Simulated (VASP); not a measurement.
## Si17H4Cl2: single point with PBEsol

System: Si17H4Cl2, a slab with vacuum.

```
CELL_PARAMETERS angstrom
7.67918 0.00000 0.00000
3.83959 6.65036 0.00000
0.00000 0.00000 17.41877
ATOMIC_POSITIONS crystal
H 0.16667 0.16667 0.05741
H 0.66667 0.16667 0.05741
H 0.16667 0.66667 0.05741
H 0.66667 0.66667 0.05741
Si 0.16667 0.16667 0.14352
Si 0.66667 0.16667 0.14352
Si 0.16667 0.66667 0.14352
Si 0.66667 0.66667 0.14352
Si 0.83540 0.33226 0.19367
Si 0.33264 0.33252 0.18905
Si 0.83267 0.83367 0.17494
Si 0.33269 0.83483 0.18907
Si 0.80992 0.34495 0.33420
Si 0.33100 0.35608 0.32514
Si 0.81816 0.84093 0.30358
Si 0.33114 0.81271 0.32519
Si 0.98766 0.98926 0.36320
Si 0.48643 0.00675 0.35030
Si 0.98746 0.52311 0.36315
Si 0.48872 0.50552 0.39436
Si 0.96203 0.76875 0.45484
Cl 0.02634 0.73596 0.57072
Cl 0.60878 0.94575 0.47225
```

| Item | Value |
| --- | --- |
| Program | VASP 6.6.1 |
| Task | single point |
| Functional | PBEsol |
| Potentials or basis | VASP PAW PBE potentials, release 64 (H, Si, Cl) |
| Cutoff | 400 eV |
| k mesh | 2 × 2 × 1 |
| Occupations | gaussian, width 0.02 eV |
| Spin | no spin polarisation |
| Dipole correction | no |
| Further INCAR settings | ALGO = Normal; EDIFF = 1e-06; NBANDS = 60; NELMDL = -8 |

```yaml
Largest_force: 0.649 eV/Å
Band_gap_on_the_k_mesh: 0.68 eV
```

Forces in eV/Å, atoms in the order of the input:
```
H   -0.057  0.032 -0.125
H    0.075  0.251 -0.159
H    0.142 -0.082 -0.159
H   -0.180 -0.190 -0.159
Si  -0.123  0.071  0.519
Si   0.131  0.630  0.072
Si   0.491 -0.281 -0.112
Si  -0.479 -0.431  0.074
Si  -0.001  0.003  0.000
Si   0.004  0.000  0.002
Si   0.002 -0.001  0.001
Si  -0.002 -0.004  0.004
Si   0.005 -0.002  0.007
Si  -0.004  0.000  0.002
Si  -0.005  0.005 -0.006
Si   0.000  0.005 -0.003
Si   0.004  0.004 -0.001
Si   0.007 -0.003  0.008
Si  -0.003 -0.015 -0.004
Si  -0.004  0.002  0.010
Si   0.004  0.003  0.032
Cl  -0.003  0.005 -0.010
Cl  -0.003  0.000  0.006
```

Levels at points of the mesh, in eV from the valence-band top:
```
           k point  band 40  band 41  band 42  band 43  band 44  band 45  band 46  band 47
(0.00, 0.00, 0.00)    -0.61    -0.35    -0.13     0.00     0.68     1.24     1.25     1.44
(0.50, 0.00, 0.00)    -1.32    -0.85    -0.66    -0.20     1.33     1.54     1.56     1.99
(0.50, 0.50, 0.00)    -1.13    -0.92    -0.64    -0.17     1.05     1.79     1.83     1.96
(0.00, 0.50, 0.00)    -1.13    -0.92    -0.64    -0.17     1.05     1.79     1.83     1.97
```

Wall time 7.9 min on 1 thread of Intel Xeon 8481C, with other jobs on the host, peak memory 0.7 GiB.

Caveat: the k points lie up to 0.47 Å⁻¹ apart; there is no dipole correction, which matters where the two faces differ; the PAW data sets were made with another functional, which shifts forces and pressure a little.
